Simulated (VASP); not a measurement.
# NbN (R-3m) in VASP: single point with LDA

Aim: the single point of NbN with LDA.

Everything below comes from runs of VASP 6.6.1. Logs are shortened: lines on timing, memory, paths and dates and some standing lists are left out, and cuts for length are marked.

### Step 1. The cell of the first run

The structure is trigonal, space group R-3m (No. 166). The conventional cell has a = 3.119 Å, b = 3.119 Å, c = 7.526 Å, α = 90.00°, β = 90.00°, γ = 120.00°. Within 2.9 Å of Nb (site symmetry -3m) lie 6 N at 2.19 Å. Within 2.9 Å of N (site symmetry -3m) lie 6 Nb at 2.19 Å.

### Step 2. Single point, LDA (equal xy, yz and zx shear strains of -1 %)

Contents of INCAR:

```
SYSTEM = NbN
ALGO = Normal ; EDIFF = 1E-6
ENCUT = 600 ; GGA_COMPAT = .False.
ISIF = 2 ; ISMEAR = -1
LASPH = .True. ; LCHARG = .False.
LREAL = .False. ; LWAVE = .False.
NBANDS = 16 ; NELM = 120
PREC = Accurate ; SIGMA = 0.08
```

Contents of KPOINTS:

```
k-points
0
Gamma
  13 13 13
  0 0 0
```

Contents of POSCAR:

```
NbN
1.0
   -0.0219450000      2.1835275000      2.1835275000
    2.1835275000     -0.0219450000      2.1835275000
    2.1835275000      2.1835275000     -0.0219450000
Nb N
1 1
Direct
    0.5000000000      0.5000000000      0.5000000000
    0.0000000000      0.0000000000      0.0000000000
```

Potentials or basis: VASP PAW LDA potentials, release 64 (Nb_sv, N).

The run is started by

```bash
cat potpaw_LDA.64/Nb_sv/POTCAR potpaw_LDA.64/N/POTCAR > POTCAR
mpirun -np 1 vasp_std > vasp.out
```

OUTCAR:

```text
SYSTEM = NbN
   EDIFF = 1E-6
   ENCUT = 600
   ISIF = 2
   ISMEAR = -1
   LASPH = .True.
   LREAL = .False.
   NELM = 120
   PREC = Accurate

 ion  position               nearest neighbor table
   1  0.500  0.500  0.500-   2 2.19   2 2.19   2 2.19   2 2.19   2 2.19   2 2.19
   2  0.000  0.000  0.000-   1 2.19   1 2.19   1 2.19   1 2.19   1 2.19   1 2.19

  LATTYP: Found a trigonal (rhomboedric) cell.
 ALAT       =     3.0880521805
 COS(alpha) =     0.4899250057

  Lattice vectors:

 A1 = (  -0.0219450000,   2.1835275000,   2.1835275000)
 A2 = (   2.1835275000,  -0.0219450000,   2.1835275000)
 A3 = (   2.1835275000,   2.1835275000,  -0.0219450000)

Analysis of symmetry for initial positions (statically):
=====================================================================
 Subroutine PRICEL returns:
 Original cell was already a primitive cell.

 Routine SETGRP: Setting up the symmetry group for a
 trigonal (rhombohedral) supercell.

 Subroutine GETGRP returns: Found 12 space group operations
 (whereof 12 operations were pure point group operations)
 out of a pool of 12 trial point group operations.

The static configuration has the point symmetry D_3d.

Analysis of symmetry for dynamics (positions and initial velocities):
=====================================================================
 Subroutine PRICEL returns:
 Original cell was already a primitive cell.

 Routine SETGRP: Setting up the symmetry group for a
 trigonal (rhombohedral) supercell.

 Subroutine GETGRP returns: Found 12 space group operations
 (whereof 12 operations were pure point group operations)
 out of a pool of 12 trial point group operations.

The dynamic configuration has the point symmetry D_3d.

 Subroutine INISYM returns: Found 12 space group operations
 (whereof 12 operations are pure point group operations),
 and found     1 'primitive' translations

----------------------------------------------------------------------------------------

                                     Primitive cell

  volume of cell :      21.1351

  direct lattice vectors                    reciprocal lattice vectors
    -0.021945000  2.183527500  2.183527500    -0.225563795  0.227853783  0.227853783
     2.183527500 -0.021945000  2.183527500     0.227853783 -0.225563795  0.227853783
     2.183527500  2.183527500 -0.021945000     0.227853783  0.227853783 -0.225563795

  length of vectors
     3.088052181  3.088052181  3.088052181     0.393336648  0.393336648  0.393336648

  position of ions in fractional coordinates (direct lattice)
     0.500000000  0.500000000  0.500000000
     0.000000000  0.000000000  0.000000000

  ion indices of the primitive-cell ions
   primitive index   ion index
                 1           1
                 2           2

----------------------------------------------------------------------------------------

 KPOINTS: k-points

Automatic generation of k-mesh.
 Grid dimensions read from file:
 generate k-points for:   13   13   13

 Generating k-lattice:

  Cartesian coordinates                     Fractional coordinates (reciprocal lattice)
    -0.017351061  0.017527214  0.017527214     0.076923077  0.000000000  0.000000000
     0.017527214 -0.017351061  0.017527214     0.000000000  0.076923077  0.000000000
     0.017527214  0.017527214 -0.017351061     0.000000000  0.000000000  0.076923077

  Length of vectors
     0.030256665  0.030256665  0.030256665

  Shift w.r.t. Gamma in fractional coordinates (k-lattice)
     0.000000000  0.000000000  0.000000000

 Subroutine IBZKPT returns following result:
 ===========================================

 Found    231 irreducible k-points:

 Following reciprocal coordinates:
            Coordinates               Weight
  0.000000  0.000000  0.000000      1.000000
  0.076923  0.000000 -0.000000      6.000000
  0.153846  0.000000  0.000000      6.000000
  0.230769  0.000000  0.000000      6.000000
  0.307692  0.000000  0.000000      6.000000
  0.384615  0.000000  0.000000      6.000000
[... 16 lines left out ...]
  0.384615  0.153846  0.000000     12.000000
  0.461538  0.153846  0.000000     12.000000
 [... further k-points ...]
   k-points           NKPTS =    231   k-points in BZ     NKDIM =    231   number of bands    NBANDS=     16
   number of dos      NEDOS =    301   number of ions     NIONS =      2
   total plane-waves  NPLWV =  21952
   dimension x,y,z NGX =    28 NGY =   28 NGZ =   28
   dimension x,y,z NGXF=    56 NGYF=   56 NGZF=   56
   ions per type =               1   1
   NGX,Y,Z   is equivalent  to a cutoff of  15.07, 15.07, 15.07 a.u.
   NGXF,Y,Z  is equivalent  to a cutoff of  30.15, 30.15, 30.15 a.u.
 SYSTEM =  NbN
   PREC   = accura    normal or accurate (medium, high low for compatibility)
   ISTART =      0    job   : 0-new  1-cont  2-samecut
   ICHARG =      2    charge: 1-file 2-atom 10-const
   ISPIN  =      1    spin polarized calculation?
   LNONCOLLINEAR =      F non collinear calculations
   LSORBIT =      F    spin-orbit coupling
   LASPH  =      T    aspherical Exc in radial PAW
   ENCUT  =  600.0 eV  44.10 Ry    6.64 a.u.   6.17  6.17  6.17*2*pi/ulx,y,z
   NELM   =    120;   NELMIN=  2; NELMDL= -5     # of ELM steps
   EDIFF  = 0.1E-05   stopping-criterion for ELM
   LREAL  =      F    real-space projection
   EDIFFG = 0.1E-04   stopping-criterion for IOM
   NSW    =      0    number of steps for IOM
   IBRION =     -1    ionic relax: 0-MD 1-quasi-New 2-CG
   NFREE  =      0    steps in history (QN), initial steepest desc. (CG)
   ISIF   =      2    stress and relaxation
   ISYM   =      2    0-nonsym 1-usesym 2-fastsym
   POTIM  = 0.5000    time-step for ionic-motion
   TEBEG  =    0.0;   TEEND  =   0.0 temperature during run
   PSTRESS=    0.0 pullay stress
   NELECT =      18.0000    total number of electrons
   NUPDOWN=      -1.0000    fix difference up-down
   EMIN   =  10.00;   EMAX   =-10.00  energy-range for DOS
   EFERMI =   0.00;   METHOD = LEGACY
   ISMEAR =    -1;   SIGMA  =   0.08  broadening in eV -4-tet -1-fermi 0-gaus
   EFERMI_NEDOS =   21; number of points for ismear=-14 and -15
   IALGO  =     38    algorithm
   IMIX   =      4    mixing-type and parameters
     AMIX     =   0.40;   BMIX     =  1.00
     AMIX_MAG =   1.60;   BMIX_MAG =  1.00
  volume/ion in A,a.u.               =      10.57        71.31
  Fermi-wavevector in a.u.,A,eV,Ry     =   1.551783  2.932445 32.763242  2.408030
  Thomas-Fermi vector in A             =   2.656253
   LORBIT       =      0    0 simple, 1 ext, 2 COOP (PROOUT), +10 PAW based schemes
   GGA     = CA    functional components
   LHFCALC =     F    Hartree Fock is set to
   AEXX    =    0.0000 exact exchange contribution
   IVDW    =     0    specifies the selected vdW correction
   LEPSILON=     F    determine dielectric tensor
   LRPA    =     F    only Hartree local field effects (RPA)
 non-spin polarized calculation
  energy-cutoff  :      600.00
  volume of cell :       21.14
 maximum number of plane-waves:       719
 NGX is ok and might be reduce to    28

 number of electron      18.0000000 magnetization

 Free energy of the ion-electron system (eV)
  ---------------------------------------------------
  ext. energy  EPLUGINS =         0.00000000
  ---------------------------------------------------
  free energy    TOTEN  =       -22.84416280 eV

  energy without entropy =      -22.82662625  energy(sigma->0) =      -22.83539452

 E-fermi :  13.8361     XC(G=0): -13.6543

 val. band max:       13.8151577152   @ k =   0.3846   0.3077   0.3077
 cond. band min:      13.8632206427   @ k =  -0.3077   0.3077   0.0000
 fundamental gap:      0.0480629276
 Fermi energy:        13.8361358975

 k-point     1 :       0.0000    0.0000    0.0000
  band No.  band energies     occupation
      1     -42.2341      2.00000
      2     -18.0581      2.00000
      3     -18.0581      2.00000
      4     -18.0234      2.00000
      5      -3.5800      2.00000
      6      10.4796      2.00000
[... 8 lines left out ...]
     15      23.2593      0.00000
     16      36.6105      0.00000

 k-point     2 :       0.0769    0.0000   -0.0000
  band No.  band energies     occupation
      1     -42.2262      2.00000
      2     -18.1226      2.00000
      3     -18.0631      2.00000
      4     -18.0320      2.00000
      5      -3.4474      2.00000
      6       9.8040      2.00000
[... 8 lines left out ...]
     15      23.6435      0.00000
     16      35.2840      0.00000

 k-point     3 :       0.1538    0.0000    0.0000
  band No.  band energies     occupation
      1     -42.2043      2.00000
      2     -18.3042      2.00000
      3     -18.0767      2.00000
      4     -18.0489      2.00000
      5      -3.0755      2.00000
      6       8.5897      2.00000
[... 8 lines left out ...]
     15      24.6402      0.00000
     16      33.1939      0.00000

 k-point     4 :       0.2308    0.0000    0.0000
  band No.  band energies     occupation
      1     -42.1733      2.00000
      2     -18.5521      2.00000
      3     -18.0957      2.00000
      4     -18.0715      2.00000
      5      -2.5334      2.00000
      6       7.3217      2.00000
[... 8 lines left out ...]
     15      25.7081      0.00000
     16      31.5679      0.00000
[... 324 lines left out ...]
 k-point    22 :       0.3077    0.1538    0.0000
  band No.  band energies     occupation
      1     -42.1406      2.00000
      2     -18.6504      2.00000
      3     -18.1823      2.00000
      4     -18.1700      2.00000
      5      -2.2917      2.00000
      6       6.4053      2.00000
[... 8 lines left out ...]
     15      26.7278      0.00000
     16      29.5696      0.00000

 k-point    23 :       0.3846    0.1538    0.0000
  band No.  band energies     occupation
      1     -42.1118      2.00000
      2     -18.8474      2.00000
      3     -18.2161      2.00000
      4     -18.1892      2.00000
      5      -1.8837      2.00000
      6       5.9443      2.00000
[... 8 lines left out ...]
     15      26.2738      0.00000
     16      28.3550      0.00000

 k-point    24 :       0.4615    0.1538    0.0000
  band No.  band energies     occupation
      1     -42.0904      2.00000
      2     -18.9871      2.00000
      3     -18.2574      2.00000
      4     -18.1909      2.00000
      5      -1.5457      2.00000
      6       5.5507      2.00000
[... 8 lines left out ...]
     15      25.8961      0.00000
     16      27.4234      0.00000

 [... further k-points ...]
[... 5 lines left out ...]
  --------------------------------------------------------------------------------------
  -------------------------------------------------------------------------------------
  Total       -1.0064678     -1.0064678     -1.0064678      0.1280011      0.1280011      0.1280011
  in kB      -76.2968117    -76.2968117    -76.2968117      9.7033141      9.7033141      9.7033141
  external PRESSURE =     -76.2968117 kB  Pullay stress =       0.0000000 kB

 VOLUME and BASIS-vectors are now :
 -----------------------------------------------------------------------------
  energy-cutoff  :      600.00
  volume of cell :       21.14
      direct lattice vectors                 reciprocal lattice vectors
    -0.021945000  2.183527500  2.183527500    -0.225563795  0.227853783  0.227853783
     2.183527500 -0.021945000  2.183527500     0.227853783 -0.225563795  0.227853783
     2.183527500  2.183527500 -0.021945000     0.227853783  0.227853783 -0.225563795

 POSITION                                       TOTAL-FORCE (eV/Angst)
 -----------------------------------------------------------------------------------
      2.17256      2.17256      2.17256        -0.000000      0.000000     -0.000000
      0.00000      0.00000      0.00000         0.000000     -0.000000      0.000000
 -----------------------------------------------------------------------------------
    total drift:                                0.000000      0.000000      0.000000

  FREE ENERGIE OF THE ION-ELECTRON SYSTEM (eV)
  ---------------------------------------------------
  free  energy   TOTEN  =       -22.8441627951 eV

  energy  without entropy=      -22.8266262516  energy(sigma->0) =      -22.83539452
```

Wall time 3.3 min (1 thread of Intel Xeon 8259CL, shared host); peak memory 0.22 GiB.

Results:

```yaml
Free_energy: -22.8442 eV
Pressure: -7.6 GPa
Band_gap_on_the_k_mesh: zero (bands 9 and 10 overlap by 3.61 eV)
```

Caveat: the cell differs from its parent crystal (equal xy, yz and zx shear strains of -1 %); the cell stands under tension.

The gap in the log of VASP goes by the Fermi energy; the results here count the filled bands.